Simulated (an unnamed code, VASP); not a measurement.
MgZn3O4 in VASP and in the unnamed code

```
Mg Zn O
1.0
     4.61300    0.00000    0.00000
     0.00000    4.61300    0.00000
     0.00000    0.00000    4.61300
Mg Zn O
1 3 4
Cartesian
  0.0000 0.0000 0.0000
  2.3065 0.0000 2.3065
  2.3065 2.3065 0.0000
  0.0000 2.3065 2.3065
  1.1455 3.4675 3.4675
  1.1455 1.1455 1.1455
  3.4675 3.4675 1.1455
  3.4675 1.1455 3.4675
```

Alike in both runs: functional PBE; k mesh 6 × 6 × 6; occupations gaussian, width 0.02 eV; no spin polarisation.

The unnamed code relaxed the structure, and its values are those at the end. VASP's run is a single point on that final structure, the one shown.

|  | VASP | unnamed code |
| --- | --- | --- |
| version | VASP 6.6.1 | unnamed code |
| potentials or method | VASP PAW PBE potentials, release 64 (Mg, Zn, O), cutoff 520 eV | scalar-relativistic, plane waves, PAW |
| valence electrons in the cell | 62 | 70 |

|  | VASP | unnamed code | unnamed code less VASP |
| --- | --- | --- | --- |
| gap on the k mesh at the Fermi level (eV) | 1.28 | 1.29 | +0.014 |
| least direct gap on the mesh (eV) | 1.28 | 1.29 | +0.014 |
| pressure (GPa) | 0.6 | 0.0 | -0.53 |
| rms of the force components (eV/Å) | 0.026 | 0.001 | -0.0253 |

VASP's potentials hold 62 valence electrons a cell and the unnamed code's 70, so a difference there can come from the potentials and not from the codes.

Cost of the runs:

|  | VASP | unnamed code |
| --- | --- | --- |
| wall time | not given | 15 s |
| run on | 1 core | 1 thread |
| processor | Intel Xeon 8259CL | Intel Xeon 6975P-C (Granite Rapids) |
| launch command | `mpirun -np 1 vasp_std > vasp.out` | `dft run input.yaml --threads 1 --pin off --max-ram 2560MiB --backend cpu --events-out ev --progress --plain --runs-dir out` |

Each time is that of a single run on a shared host, so it is rough. The unnamed code's time covers its whole relaxation, of 4 steps. The unnamed code was a development build.
